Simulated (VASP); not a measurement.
**Ta: single point with r2SCAN**

The system is Ta.

```
Ta
1.0
     2.89224    0.00000    0.00000
    -1.44612    2.50475    0.00000
     0.00000    0.00000    2.70019
Ta
1
Direct
  0.00000 0.00000 0.00000
```

This isn't the form of Ta at room conditions, which is bcc.

```
Program                : VASP 6.6.1
Task                   : single point
Functional             : r2SCAN
Potentials or basis    : VASP PAW PBE potentials, release 64 (Ta_pv)
Cutoff                 : 550 eV
k mesh                 : 9 × 9 × 6
Occupations            : gaussian, width 0.1 eV
Spin                   : no spin polarisation
Dipole correction      : no
Further INCAR settings : ALGO = Normal; EDIFF = 1e-06; NBANDS = 12
```

* Pressure: 0.5 GPa
* Band gap on the k mesh: zero (an odd number of electrons rules out a gap without spin polarisation)

Stress tensor (GPa, compression positive):
```
0.55 0.00 0.00
0.00 0.55 0.00
0.00 0.00 0.46
```

Levels at points of the mesh, in eV from the Fermi level:
```tsv
k point	band 1	band 2	band 3	band 4	band 5	band 6	band 7	band 8	band 9	band 10
(0.00, 0.00, 0.00)	-34.88	-34.88	-34.65	-8.29	-3.19	0.52	0.52	6.63	6.63	11.75
(0.00, 0.00, 0.50)	-36.07	-34.76	-34.76	-4.58	-0.55	1.46	1.46	2.80	2.80	10.99
```

Run time: 39 s on 1 thread of Intel Xeon 8481C, with other jobs on the host, peak memory 0.15 GiB.

Caveat: the k points lie up to 0.39 Å⁻¹ apart, too coarse for converged energies and pressures of a metal; the PAW data sets were made with another functional, which shifts forces and pressure a little; spin-orbit coupling is left out, which moves the levels of the heavy elements.
